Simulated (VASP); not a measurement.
# Mn3Si (Fm-3m) in VASP: single point with PBEsol

Aim: the single point of Mn3Si with PBEsol.

Program: VASP 6.6.1. These are calculated values, not measurements. Logs are shortened: lines on timing, memory, paths and dates and some standing lists are left out, and cuts for length are marked.

## (1) The cell of the first run

It takes space group Fm-3m (No. 225, cubic). The conventional cell has a = 5.722 Å, b = 5.722 Å, c = 5.722 Å, α = 90.00°, β = 90.00°, γ = 90.00°. Within 3.3 Å of Mn (site symmetry m-3m) lie 8 Mn at 2.48 Å and 6 Si at 2.86 Å. Mn (site symmetry -43m) has 10 Mn at 2.48 to 2.86 Å and 4 Si at 2.48 Å within 3.3 Å. Within 3.3 Å of Si (site symmetry m-3m) lie 14 Mn at 2.48 to 2.86 Å.

## (2) Single point, PBEsol

INCAR

```
SYSTEM = Mn3Si
ALGO     = Normal         ! electronic algorithm
EDIFF    = 1E-6           ! SCF threshold, eV
ENCUT    = 500            ! plane-wave cutoff, eV
GGA      = PS             ! functional
GGA_COMPAT= .False.      
ISIF     = 2              ! what is computed and relaxed
ISMEAR   = 0              ! smearing method
LASPH    = .True.         ! aspherical terms in the spheres
LCHARG   = .False.        ! write CHGCAR
LREAL    = .False.        ! projectors in reciprocal space
LWAVE    = .False.        ! write WAVECAR
NBANDS   = 30             ! bands
NELM     = 120            ! most SCF steps
PREC     = Accurate       ! precision mode
SIGMA    = 0.05           ! smearing width, eV
```

KPOINTS

```
k-points
0
Gamma
  16 16 16
  0 0 0
```

POSCAR

```
Mn3Si
1.0
    0.0000000000      2.8610000000      2.8610000000
    2.8610000000      0.0000000000      2.8610000000
    2.8610000000      2.8610000000      0.0000000000
Mn Si
3 1
Direct
    0.5000000000      0.5000000000      0.5000000000
    0.2500000000      0.2500000000      0.2500000000
    0.7500000000      0.7500000000      0.7500000000
    0.0000000000      0.0000000000      0.0000000000
```

Potentials or basis: VASP PAW PBE potentials, release 64 (Mn_pv, Si).

Started as:

```console
$ cat potpaw_PBE.64/Mn_pv/POTCAR potpaw_PBE.64/Si/POTCAR > POTCAR
$ mpirun -np 1 vasp_std > vasp.out
```

OUTCAR:

```text
SYSTEM = Mn3Si
   EDIFF = 1E-6
   ENCUT = 500
   GGA = PS
   ISIF = 2
   ISMEAR = 0
   LASPH = .True.
   LREAL = .False.
   NELM = 120
   PREC = Accurate

 ion  position               nearest neighbor table
   1  0.500  0.500  0.500-   2 2.48   2 2.48   2 2.48   3 2.48   3 2.48   3 2.48   3 2.48   2 2.48
                             4 2.86   4 2.86   4 2.86   4 2.86   4 2.86   4 2.86
   2  0.250  0.250  0.250-   4 2.48   4 2.48   4 2.48   1 2.48   1 2.48   1 2.48   4 2.48   1 2.48
                             3 2.86   3 2.86   3 2.86   3 2.86   3 2.86   3 2.86
   3  0.750  0.750  0.750-   1 2.48   1 2.48   1 2.48   4 2.48   4 2.48   4 2.48   4 2.48   1 2.48
                             2 2.86   2 2.86   2 2.86   2 2.86   2 2.86   2 2.86
   4  0.000  0.000  0.000-   3 2.48   3 2.48   3 2.48   2 2.48   2 2.48   2 2.48   3 2.48   2 2.48
                             1 2.86   1 2.86   1 2.86   1 2.86   1 2.86   1 2.86

  LATTYP: Found a face centered cubic cell.
 ALAT       =     5.7220000000

  Lattice vectors:

 A1 = (   0.0000000000,   2.8610000000,   2.8610000000)
 A2 = (   2.8610000000,   0.0000000000,   2.8610000000)
 A3 = (   2.8610000000,   2.8610000000,   0.0000000000)

Analysis of symmetry for initial positions (statically):
=====================================================================
 Subroutine PRICEL returns:
 Original cell was already a primitive cell.

 Routine SETGRP: Setting up the symmetry group for a
 face centered cubic supercell.

 Subroutine GETGRP returns: Found 48 space group operations
 (whereof 48 operations were pure point group operations)
 out of a pool of 48 trial point group operations.

The static configuration has the point symmetry O_h .

Analysis of symmetry for dynamics (positions and initial velocities):
=====================================================================
 Subroutine PRICEL returns:
 Original cell was already a primitive cell.

 Routine SETGRP: Setting up the symmetry group for a
 face centered cubic supercell.

 Subroutine GETGRP returns: Found 48 space group operations
 (whereof 48 operations were pure point group operations)
 out of a pool of 48 trial point group operations.

The dynamic configuration has the point symmetry O_h .

 Subroutine INISYM returns: Found 48 space group operations
 (whereof 48 operations are pure point group operations),
 and found     1 'primitive' translations

----------------------------------------------------------------------------------------

                                     Primitive cell

  volume of cell :      46.8364

  direct lattice vectors                    reciprocal lattice vectors
     0.000000000  2.861000000  2.861000000    -0.174764069  0.174764069  0.174764069
     2.861000000  0.000000000  2.861000000     0.174764069 -0.174764069  0.174764069
     2.861000000  2.861000000  0.000000000     0.174764069  0.174764069 -0.174764069

  length of vectors
     4.046065002  4.046065002  4.046065002     0.302700246  0.302700246  0.302700246

  position of ions in fractional coordinates (direct lattice)
     0.500000000  0.500000000  0.500000000
     0.250000000  0.250000000  0.250000000
     0.750000000  0.750000000  0.750000000
     0.000000000  0.000000000  0.000000000

  ion indices of the primitive-cell ions
   primitive index   ion index
                 1           1
                 2           2
                 3           3
                 4           4

----------------------------------------------------------------------------------------

 KPOINTS: k-points

Automatic generation of k-mesh.
 Grid dimensions read from file:
 generate k-points for:   16   16   16

 Generating k-lattice:

  Cartesian coordinates                     Fractional coordinates (reciprocal lattice)
    -0.010922754  0.010922754  0.010922754     0.062500000  0.000000000  0.000000000
     0.010922754 -0.010922754  0.010922754     0.000000000  0.062500000  0.000000000
     0.010922754  0.010922754 -0.010922754     0.000000000  0.000000000  0.062500000

  Length of vectors
     0.018918765  0.018918765  0.018918765

  Shift w.r.t. Gamma in fractional coordinates (k-lattice)
     0.000000000  0.000000000  0.000000000

 Subroutine IBZKPT returns following result:
 ===========================================

 Found    145 irreducible k-points:

 Following reciprocal coordinates:
            Coordinates               Weight
  0.000000  0.000000  0.000000      1.000000
  0.062500  0.000000  0.000000      8.000000
  0.125000  0.000000  0.000000      8.000000
  0.187500  0.000000  0.000000      8.000000
  0.250000  0.000000  0.000000      8.000000
  0.312500  0.000000  0.000000      8.000000
[... 16 lines left out ...]
 -0.125000  0.062500  0.000000     24.000000
 -0.062500  0.062500  0.000000     12.000000
 [... further k-points ...]
   k-points           NKPTS =    145   k-points in BZ     NKDIM =    145   number of bands    NBANDS=     30
   number of dos      NEDOS =    301   number of ions     NIONS =      4
   total plane-waves  NPLWV =  27000
   dimension x,y,z NGX =    30 NGY =   30 NGZ =   30
   dimension x,y,z NGXF=    60 NGYF=   60 NGZF=   60
   ions per type =               3   1
   NGX,Y,Z   is equivalent  to a cutoff of  12.33, 12.33, 12.33 a.u.
   NGXF,Y,Z  is equivalent  to a cutoff of  24.65, 24.65, 24.65 a.u.
 SYSTEM =  Mn3Si
   PREC   = accura    normal or accurate (medium, high low for compatibility)
   ISTART =      0    job   : 0-new  1-cont  2-samecut
   ICHARG =      2    charge: 1-file 2-atom 10-const
   ISPIN  =      1    spin polarized calculation?
   LNONCOLLINEAR =      F non collinear calculations
   LSORBIT =      F    spin-orbit coupling
   LASPH  =      T    aspherical Exc in radial PAW
   ENCUT  =  500.0 eV  36.75 Ry    6.06 a.u.   7.38  7.38  7.38*2*pi/ulx,y,z
   NELM   =    120;   NELMIN=  2; NELMDL= -5     # of ELM steps
   EDIFF  = 0.1E-05   stopping-criterion for ELM
   LREAL  =      F    real-space projection
   EDIFFG = 0.1E-04   stopping-criterion for IOM
   NSW    =      0    number of steps for IOM
   IBRION =     -1    ionic relax: 0-MD 1-quasi-New 2-CG
   NFREE  =      0    steps in history (QN), initial steepest desc. (CG)
   ISIF   =      2    stress and relaxation
   ISYM   =      2    0-nonsym 1-usesym 2-fastsym
   POTIM  = 0.5000    time-step for ionic-motion
   TEBEG  =    0.0;   TEEND  =   0.0 temperature during run
   PSTRESS=    0.0 pullay stress
   NELECT =      43.0000    total number of electrons
   NUPDOWN=      -1.0000    fix difference up-down
   EMIN   =  10.00;   EMAX   =-10.00  energy-range for DOS
   EFERMI =   0.00;   METHOD = LEGACY
   ISMEAR =     0;   SIGMA  =   0.05  broadening in eV -4-tet -1-fermi 0-gaus
   EFERMI_NEDOS =   21; number of points for ismear=-14 and -15
   IALGO  =     38    algorithm
   IMIX   =      4    mixing-type and parameters
     AMIX     =   0.40;   BMIX     =  1.00
     AMIX_MAG =   1.60;   BMIX_MAG =  1.00
  volume/ion in A,a.u.               =      11.71        79.02
  Fermi-wavevector in a.u.,A,eV,Ry     =   1.591121  3.006782 34.445395  2.531665
  Thomas-Fermi vector in A             =   2.689710
   LORBIT       =      0    0 simple, 1 ext, 2 COOP (PROOUT), +10 PAW based schemes
   GGA     = PS    functional components
   LHFCALC =     F    Hartree Fock is set to
   AEXX    =    0.0000 exact exchange contribution
   IVDW    =     0    specifies the selected vdW correction
   LEPSILON=     F    determine dielectric tensor
   LRPA    =     F    only Hartree local field effects (RPA)
 non-spin polarized calculation
 Gauss-broadening in eV      SIGMA  =   0.05
  energy-cutoff  :      500.00
  volume of cell :       46.84
 maximum number of plane-waves:      1243
 NGX is ok and might be reduce to    30

 number of electron      43.0000044 magnetization

 Free energy of the ion-electron system (eV)
  ---------------------------------------------------
  ext. energy  EPLUGINS =         0.00000000
  ---------------------------------------------------
  free energy    TOTEN  =       -35.64156934 eV

  energy without entropy =      -35.63225697  energy(sigma->0) =      -35.63691315

 E-fermi :  10.1748     XC(G=0): -13.2662

 val. band max:       10.1727626612   @ k =  -0.4375   0.3750   0.0000
 cond. band min:      10.1762241954   @ k =  -0.1250   0.0625   0.0000
 fundamental gap:      0.0034615342
 Fermi energy:        10.1748284633

 k-point     1 :       0.0000    0.0000    0.0000
  band No.  band energies     occupation
      1     -38.0653      2.00000
      2     -38.0653      2.00000
      3     -38.0653      2.00000
      4     -37.5239      2.00000
      5     -37.5239      2.00000
      6     -37.5239      2.00000
[... 22 lines left out ...]
     29      14.6657      0.00000
     30      16.2265      0.00000

 k-point     2 :       0.0625    0.0000    0.0000
  band No.  band energies     occupation
      1     -38.0660      2.00000
      2     -38.0660      2.00000
      3     -38.0655      2.00000
      4     -37.5226      2.00000
      5     -37.5226      2.00000
      6     -37.5210      2.00000
[... 22 lines left out ...]
     29      14.7620      0.00000
     30      16.0232      0.00000

 k-point     3 :       0.1250    0.0000    0.0000
  band No.  band energies     occupation
      1     -38.0680      2.00000
      2     -38.0680      2.00000
      3     -38.0662      2.00000
      4     -37.5188      2.00000
      5     -37.5188      2.00000
      6     -37.5130      2.00000
[... 22 lines left out ...]
     29      14.6325      0.00000
     30      15.9772      0.00000

 k-point     4 :       0.1875    0.0000    0.0000
  band No.  band energies     occupation
      1     -38.0710      2.00000
      2     -38.0710      2.00000
      3     -38.0668      2.00000
      4     -37.5131      2.00000
      5     -37.5131      2.00000
      6     -37.5012      2.00000
[... 616 lines left out ...]
     29      14.6585      0.00000
     30      16.0581      0.00000

 k-point    23 :      -0.1250    0.0625    0.0000
  band No.  band energies     occupation
      1     -38.0713      2.00000
      2     -38.0684      2.00000
      3     -38.0658      2.00000
      4     -37.5160      2.00000
      5     -37.5159      2.00000
      6     -37.5072      2.00000
[... 22 lines left out ...]
     29      14.8070      0.00000
     30      16.0251      0.00000

 k-point    24 :      -0.0625    0.0625    0.0000
  band No.  band energies     occupation
      1     -38.0683      2.00000
      2     -38.0665      2.00000
      3     -38.0653      2.00000
      4     -37.5204      2.00000
      5     -37.5204      2.00000
      6     -37.5164      2.00000
[... 22 lines left out ...]
     29      14.8824      0.00000
     30      15.9457      0.00000

 [... further k-points ...]
[... 5 lines left out ...]
  --------------------------------------------------------------------------------------
  -------------------------------------------------------------------------------------
  Total       -7.3293978     -7.3293978     -7.3293978     -0.0000000      0.0000000     -0.0000000
  in kB     -250.7236536   -250.7236536   -250.7236536     -0.0000000      0.0000000     -0.0000000
  external PRESSURE =    -250.7236536 kB  Pullay stress =       0.0000000 kB

 VOLUME and BASIS-vectors are now :
 -----------------------------------------------------------------------------
  energy-cutoff  :      500.00
  volume of cell :       46.84
      direct lattice vectors                 reciprocal lattice vectors
     0.000000000  2.861000000  2.861000000    -0.174764069  0.174764069  0.174764069
     2.861000000  0.000000000  2.861000000     0.174764069 -0.174764069  0.174764069
     2.861000000  2.861000000  0.000000000     0.174764069  0.174764069 -0.174764069

 POSITION                                       TOTAL-FORCE (eV/Angst)
 -----------------------------------------------------------------------------------
      2.86100      2.86100      2.86100         0.000000      0.000000     -0.000000
      1.43050      1.43050      1.43050         0.000000      0.000000      0.000000
      4.29150      4.29150      4.29150        -0.000000     -0.000000      0.000000
      0.00000      0.00000      0.00000         0.000000      0.000000     -0.000000
 -----------------------------------------------------------------------------------
    total drift:                                0.000000     -0.000000      0.000000

  FREE ENERGIE OF THE ION-ELECTRON SYSTEM (eV)
  ---------------------------------------------------
  free  energy   TOTEN  =       -35.6415693358 eV

  energy  without entropy=      -35.6322569731  energy(sigma->0) =      -35.63691315
```

Wall time 5.4 min (1 thread of Intel Xeon (Emerald Rapids), shared host); peak memory 0.29 GiB.

Results:

- Free energy: -35.6416 eV
- Pressure: -25.1 GPa
- Band gap on the k mesh: zero (an odd number of electrons rules out a gap without spin polarisation)

Caveat: the cell stands under tension; the PAW data sets were made with another functional, which shifts forces and pressure a little; the run has no spin polarisation.
